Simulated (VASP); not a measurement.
Zr2BeMo3: single point with PBE

Crystal: Zr2BeMo3.

```
Zr Be Mo
1.0
     3.20319    0.00000    0.00000
    -1.60160    2.77404    0.00000
     0.00000    0.00000   11.41443
Zr Be Mo
2 1 3
Direct
  0.33333 0.66667 0.68661
  0.66667 0.33333 0.31339
  0.00000 0.00000 0.00000
  0.33333 0.66667 0.11838
  0.66667 0.33333 0.88162
  0.00000 0.00000 0.50000
```

The cell was generated, and may not be a known phase.

```yaml
Program: VASP 6.6.1
Task: single point
Functional: PBE
Potentials_or_basis: VASP PAW PBE potentials, release 64 (Zr_sv, Be, Mo_sv)
Cutoff: 600 eV
k_mesh: 5 × 5 × 2
Occupations: gaussian, width 0.2 eV
Spin: no spin polarisation
```

| Property | Result |
| --- | --- |
| Pressure | 0.5 GPa |
| Largest force | 0.026 eV/Å |
| Band gap on the k mesh | zero (bands 34 and 35 overlap by 0.83 eV) |

Forces on the atoms (eV/Å):
```
Zr   0.000  0.000 -0.026
Zr   0.000  0.000  0.026
Be   0.000  0.000  0.000
Mo   0.000  0.000  0.013
Mo   0.000  0.000 -0.013
Mo   0.000  0.000  0.000
```

Stress tensor (GPa, compression positive):
```
0.67 0.00 0.00
0.00 0.67 0.00
0.00 0.00 0.28
```

Levels at points of the mesh, in eV from the Fermi level:
| k point | band 30 | band 31 | band 32 | band 33 | band 34 | band 35 | band 36 | band 37 | band 38 | band 39 |
| --- | --- | --- | --- | --- | --- | --- | --- | --- | --- | --- |
| (0.00, 0.00, 0.00) | -0.79 | -0.55 | -0.55 | -0.20 | -0.20 | 0.54 | 0.54 | 0.81 | 0.81 | 0.92 |
| (0.00, 0.00, 0.50) | -0.56 | -0.42 | -0.42 | -0.37 | -0.37 | 0.11 | 0.11 | 0.29 | 1.33 | 1.33 |

It took 75 s on 1 thread of Intel Xeon 8481C (shared host), peak memory 0.27 GiB.

Caveat: the k points lie up to 0.45 Å⁻¹ apart, too coarse for converged energies and pressures of a metal.
